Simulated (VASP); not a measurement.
# CuO (P6_3/mmc) in VASP: settings compared

Aim: see how the results for CuO move with the level of theory and the settings. Levels: PBE, PBEsol. Tasks: vibrations by perturbation theory.

Everything below comes from runs of VASP 6.6.1. Logs are shortened: lines on timing, memory, paths and dates and some standing lists are left out, and cuts for length are marked.

**1. The cell of the first run**

Symmetry: P6_3/mmc, No. 194, hexagonal system. Conventional cell: a = 3.180 Å, b = 3.180 Å, c = 4.431 Å, α = 90.00°, β = 90.00°, γ = 120.00°. Within 2.8 Å of Cu (site symmetry -3m) lie 6 O at 2.14 Å and 2 Cu at 2.22 Å. O (site symmetry -6m2) has 6 Cu at 2.14 Å and 6 O at 2.88 Å within 2.9 Å.

**2. Vibrations by perturbation theory, PBE**

The input, INCAR:

```
SYSTEM = CuO
PREC     = Accurate       ! precision mode
ENCUT    = 520            ! plane-wave cutoff, eV
EDIFF    = 1E-8           ! SCF threshold, eV
ISMEAR   = -1             ! smearing method
SIGMA    = 0.05           ! smearing width, eV
LREAL    = .False.        ! projectors in reciprocal space
LASPH    = .True.         ! aspherical terms in the spheres
NELM     = 80             ! most SCF steps
ALGO     = Normal         ! electronic algorithm
ISIF     = 2              ! what is computed and relaxed
LWAVE    = .False.        ! write WAVECAR
LCHARG   = .False.        ! write CHGCAR
GGA      = PE             ! functional
NBANDS   = 25             ! bands
IBRION   = 8              ! ionic algorithm
NSW      = 1              ! ionic steps
```

The input, KPOINTS:

```
Automatic mesh
0
Gamma
  10 10 6
  0 0 0
```

The input, POSCAR:

```
CuO
1.0
    3.1795331000      0.0000000000      0.0000000000
   -1.5897665500      2.7535564400      0.0000000000
    0.0000000000      0.0000000000      4.4314907300
Cu O
2 2
Direct
    0.0000000000      0.0000000000      0.0000000000
    0.0000000000      0.0000000000      0.5000000000
    0.3333333333      0.6666666667      0.2500000000
    0.6666666667      0.3333333333      0.7500000000
```

Potentials or basis: VASP PAW PBE potentials, release 64 (Cu, O).

On the command line:

```sh
$ cat potpaw_PBE.64/Cu/POTCAR potpaw_PBE.64/O/POTCAR > POTCAR
$ mpirun -np 1 vasp_std > vasp.out
```

OUTCAR:

```text
SYSTEM = CuO
   PREC = Accurate
   ENCUT = 520
   EDIFF = 1E-8
   ISMEAR = -1
   LREAL = .False.
   LASPH = .True.
   NELM = 80
   ISIF = 2
   GGA = PE
   IBRION = 8
   NSW = 1

 ion  position               nearest neighbor table
   1  0.000  0.000  0.000-   3 2.14   4 2.14   4 2.14   3 2.14   4 2.14   3 2.14   2 2.22   2 2.22

   2  0.000  0.000  0.500-   3 2.14   4 2.14   4 2.14   3 2.14   4 2.14   3 2.14   1 2.22   1 2.22

   3  0.333  0.667  0.250-   1 2.14   2 2.14   1 2.14   2 2.14   1 2.14   2 2.14
   4  0.667  0.333  0.750-   1 2.14   2 2.14   1 2.14   2 2.14   1 2.14   2 2.14

  LATTYP: Found a hexagonal cell.
 ALAT       =     3.1795331000
 C/A-ratio  =     1.3937551806

  Lattice vectors:

 A1 = (   3.1795331000,   0.0000000000,   0.0000000000)
 A2 = (  -1.5897665500,   2.7535564400,   0.0000000000)
 A3 = (   0.0000000000,   0.0000000000,   4.4314907300)

Analysis of symmetry for initial positions (statically):
=====================================================================
 Subroutine PRICEL returns:
 Original cell was already a primitive cell.

 Routine SETGRP: Setting up the symmetry group for a
 hexagonal supercell.

 Subroutine GETGRP returns: Found 24 space group operations
 (whereof 12 operations were pure point group operations)
 out of a pool of 24 trial point group operations.

The static configuration has the point symmetry D_3d.
 The point group associated with its full space group is D_6h.

Analysis of symmetry for dynamics (positions and initial velocities):
=====================================================================
 Subroutine PRICEL returns:
 Original cell was already a primitive cell.

 Routine SETGRP: Setting up the symmetry group for a
 hexagonal supercell.

 Subroutine GETGRP returns: Found 24 space group operations
 (whereof 12 operations were pure point group operations)
 out of a pool of 24 trial point group operations.

The dynamic configuration has the point symmetry D_3d.
 The point group associated with its full space group is D_6h.

 Subroutine INISYM returns: Found 24 space group operations
 (whereof 12 operations are pure point group operations),
 and found     1 'primitive' translations

----------------------------------------------------------------------------------------

                                     Primitive cell

  volume of cell :      38.7978

  direct lattice vectors                    reciprocal lattice vectors
     3.179533100  0.000000000  0.000000000     0.314511587  0.181583349  0.000000000
    -1.589766550  2.753556440  0.000000000     0.000000000  0.363166698  0.000000000
     0.000000000  0.000000000  4.431490730     0.000000000  0.000000000  0.225657699

  length of vectors
     3.179533100  3.179533103  4.431490730     0.363166698  0.363166698  0.225657699

  position of ions in fractional coordinates (direct lattice)
     0.000000000  0.000000000  0.000000000
     0.000000000  0.000000000  0.500000000
     0.333333333  0.666666667  0.250000000
     0.666666667  0.333333333  0.750000000

  ion indices of the primitive-cell ions
   primitive index   ion index
                 1           1
                 2           2
                 3           3
                 4           4

----------------------------------------------------------------------------------------

 KPOINTS: Automatic mesh

Automatic generation of k-mesh.
 Grid dimensions read from file:
 generate k-points for:   10   10    6

 Generating k-lattice:

  Cartesian coordinates                     Fractional coordinates (reciprocal lattice)
     0.031451159  0.018158335  0.000000000     0.100000000  0.000000000  0.000000000
     0.000000000  0.036316670  0.000000000     0.000000000  0.100000000  0.000000000
     0.000000000  0.000000000  0.037609616     0.000000000  0.000000000  0.166666667

  Length of vectors
[... 81 lines left out ...]
   LHFCALC =     F    Hartree Fock is set to
   AEXX    =    0.0000 exact exchange contribution
   IVDW    =     0    specifies the selected vdW correction
   LEPSILON=     F    determine dielectric tensor
   LRPA    =     F    only Hartree local field effects (RPA)
 non-spin polarized calculation
  energy-cutoff  :      520.00
  volume of cell :       38.80
 maximum number of plane-waves:      1056
 NGX is ok and might be reduce to    24

--------------------------------------- Ionic step        1  -------------------------------------------

 number of electron      34.0000021 magnetization

 Free energy of the ion-electron system (eV)
  ---------------------------------------------------
  ext. energy  EPLUGINS =         0.00000000
  ---------------------------------------------------
  free energy    TOTEN  =       -18.13499465 eV

  energy without entropy =      -18.10733416  energy(sigma->0) =      -18.12116440

 E-fermi :   5.7251     XC(G=0): -12.2124

 val. band max:        5.7105189929   @ k =   0.2000   0.2000   0.5000
 cond. band min:       5.7416364084   @ k =   0.3000   0.0000   0.0000
 fundamental gap:      0.0311174156
 Fermi energy:         5.7251435985

 k-point     1 :       0.0000    0.0000    0.0000
  band No.  band energies     occupation
      1     -13.5011      2.00000
      2     -11.9357      2.00000
      3      -0.8128      2.00000
      4       0.3812      2.00000
      5       0.3812      2.00000
      6       1.4642      2.00000
[... 661 lines left out ...]
     24      18.4527      0.00000
     25      19.3822      0.00000

 [... further k-points ...]

------------------------ aborting loop because EDIFF is reached ----------------------------------------

  FORCE on cell =-STRESS in cart. coord.  units (eV):
  Direction    XX          YY          ZZ          XY          YZ          ZX
  --------------------------------------------------------------------------------------
  -------------------------------------------------------------------------------------
  Total       -2.2329907     -2.2329907      9.1939734      0.0000000      0.0000000      0.0000000
  in kB      -92.2126102    -92.2126104    379.6703194      0.0000000      0.0000000      0.0000000
  external PRESSURE =      65.0816996 kB  Pullay stress =       0.0000000 kB

 VOLUME and BASIS-vectors are now :
 -----------------------------------------------------------------------------
  energy-cutoff  :      520.00
  volume of cell :       38.80
      direct lattice vectors                 reciprocal lattice vectors
     3.179533100  0.000000000  0.000000000     0.314511587  0.181583349  0.000000000
    -1.589766550  2.753556440  0.000000000     0.000000000  0.363166698  0.000000000
     0.000000000  0.000000000  4.431490730     0.000000000  0.000000000  0.225657699

 POSITION                                       TOTAL-FORCE (eV/Angst)
 -----------------------------------------------------------------------------------
      0.00000      0.00000      0.00000        -0.000000      0.000000     -0.000000
      0.00000      0.00000      2.21575        -0.000000      0.000000     -0.000000
     -0.00000      1.83570      1.10787         0.000000      0.000000      0.000000
      1.58977      0.91785      3.32362        -0.000000     -0.000000     -0.000000
 -----------------------------------------------------------------------------------
    total drift:                               -0.000000      0.000000      0.000000

  FREE ENERGIE OF THE ION-ELECTRON SYSTEM (eV)
  ---------------------------------------------------
  free  energy   TOTEN  =       -18.1349946481 eV

  energy  without entropy=      -18.1073341604  energy(sigma->0) =      -18.12116440

[... ionic steps 2 to 9 ...]

--------------------------------------- Ionic step       10  -------------------------------------------

------------------------ aborting loop because EDIFF is reached ----------------------------------------

[... ionic steps 11 to 11 ...]

--------------------------------------- Ionic step       12  -------------------------------------------

 Free energy of the ion-electron system (eV)
  ---------------------------------------------------
  ---------------------------------------------------
  free energy    TOTEN  =        -0.37585533 eV

  energy without entropy =       -0.37585533

------------------------ aborting loop because EDIFF is reached ----------------------------------------

 INTERNAL STRAIN TENSOR  FOR ION    3  DIRECTION 3   (eV/Angst):
 -----------------------------------------------------------------------------
    -0.01717  0.00000  0.00000
    -0.00000 -0.01717  0.00000
    -0.00000  0.00000  0.00537

 INTERNAL STRAIN TENSOR FOR ION    4 for displacements in x,y,z  (eV/Angst):
          X           Y           Z          XY          YZ          ZX
  --------------------------------------------------------------------------------
  x     0.00000     0.00000     0.00000     3.93078     0.00000     0.00000
  y     3.93078    -3.93078     0.00000     0.00000     0.00000     0.00000
  z     0.00000     0.00000    -0.00000     0.00000    -0.00000     0.00000

 SECOND DERIVATIVES (NOT SYMMETRIZED)
 ------------------------------------
               1X          1Y          1Z          2X          2Y          2Z          3X          3Y          3Z          4X          4Y          4Z
  1X    -1.718882    0.000000    0.000000   -2.817438    0.000000    0.000000    2.268160    0.000000    0.000000    2.268160    0.000000    0.000000
  1Y     0.000000   -1.718882    0.000000    0.000000   -2.817438    0.000000    0.000000    2.268160    0.000000    0.000000    2.268160    0.000000
  1Z    -0.000000    0.000000  -24.789148    0.000000    0.000000   21.204641   -0.000000   -0.000000    1.792254    0.000000   -0.000000    1.792254
  2X    -2.817438    0.000000    0.000000   -1.718882    0.000000    0.000000    2.268160    0.000000    0.000000    2.268160    0.000000    0.000000
  2Y     0.000000   -2.817438    0.000000    0.000000   -1.718882    0.000000    0.000000    2.268160    0.000000    0.000000    2.268160    0.000000
  2Z     0.000000    0.000000   21.204641    0.000000    0.000000  -24.789148    0.000000    0.000000    1.792254    0.000000    0.000000    1.792254
  3X     2.232246    0.000000    0.000000    2.232246    0.000000    0.000000   -3.237336    0.000000    0.000000   -1.227156    0.000000    0.000000
  3Y     0.000000    2.232246    0.000000    0.000000    2.232246   -0.000000    0.000000   -3.237336    0.000000    0.000000   -1.227156    0.000000
  3Z     0.000000   -0.000000    1.765579    0.000000   -0.000000    1.765579    0.000000    0.000000   -5.662969   -0.000000    0.000000    2.131812
  4X     2.232246    0.000000    0.000000    2.232246    0.000000    0.000000   -1.227156    0.000000    0.000000   -3.237336    0.000000    0.000000
  4Y     0.000000    2.232246    0.000000    0.000000    2.232246   -0.000000    0.000000   -1.227156    0.000000    0.000000   -3.237336    0.000000
  4Z     0.000000   -0.000000    1.765579    0.000000   -0.000000    1.765579   -0.000000    0.000000    2.131812    0.000000    0.000000   -5.662969

 Eigenvectors and eigenvalues of the dynamical matrix
 ----------------------------------------------------

   1 f  =   13.300140 THz    83.567244 2PiTHz  443.644915 cm-1    55.004934 meV
             X         Y         Z           dx          dy          dz
      0.000000  0.000000  0.000000     0.000000    0.000000   -0.707107
      0.000000  0.000000  2.215745     0.000000    0.000000    0.707107
     -0.000000  1.835704  1.107873    -0.000000   -0.000000    0.000000
      1.589767  0.917852  3.323618    -0.000000    0.000000    0.000000
[... 71 lines left out ...]
  12 f/i=    2.055501 THz    12.915093 2PiTHz   68.564129 cm-1     8.500865 meV
             X         Y         Z           dx          dy          dz
      0.000000  0.000000  0.000000    -0.000000    0.707107   -0.000000
      0.000000  0.000000  2.215745     0.000000   -0.707107   -0.000000
     -0.000000  1.835704  1.107873    -0.000000   -0.000000   -0.000000
      1.589767  0.917852  3.323618    -0.000000   -0.000000   -0.000000

--------------------------------------------------------------------------------------------------------

 ELASTIC MODULI CONTR FROM IONIC RELAXATION (kBar)
 Direction    XX          YY          ZZ          XY          YZ          ZX
 --------------------------------------------------------------------------------
 XX        -634.8287    634.8287     -0.0000      0.0000     -0.0000      0.0000
 YY         634.8287   -634.8287      0.0000     -0.0000      0.0000      0.0000
 ZZ          -0.0000      0.0000     -0.0000      0.0000     -0.0000      0.0000
 XY           0.0000     -0.0000      0.0000   -634.8287      0.0000      0.0000
 YZ          -0.0000      0.0000     -0.0000      0.0000     -0.0000      0.0000
 ZX           0.0000      0.0000      0.0000      0.0000      0.0000      0.0000
 --------------------------------------------------------------------------------
```

Run time: 6.5 min. Hardware: 1 thread of AMD EPYC 9R45 (Zen 5), shared host; peak memory 0.44 GiB.

Results:

* Highest phonon frequency at Γ, LO-TO splitting left out: 444 cm⁻¹
* Most unstable mode: 69i cm⁻¹

Phonon frequencies in cm⁻¹ (negative: imaginary):
| q point | frequencies |
| --- | --- |
| (0.000, 0.000, 0.000) | -69 -69 -1 -1 -1 185 185 275 309 309 364 444 |

Caveat: the cell stands under pressure or tension, which shifts response properties; some modes are imaginary.

(Part 1 of 2 ends here.)
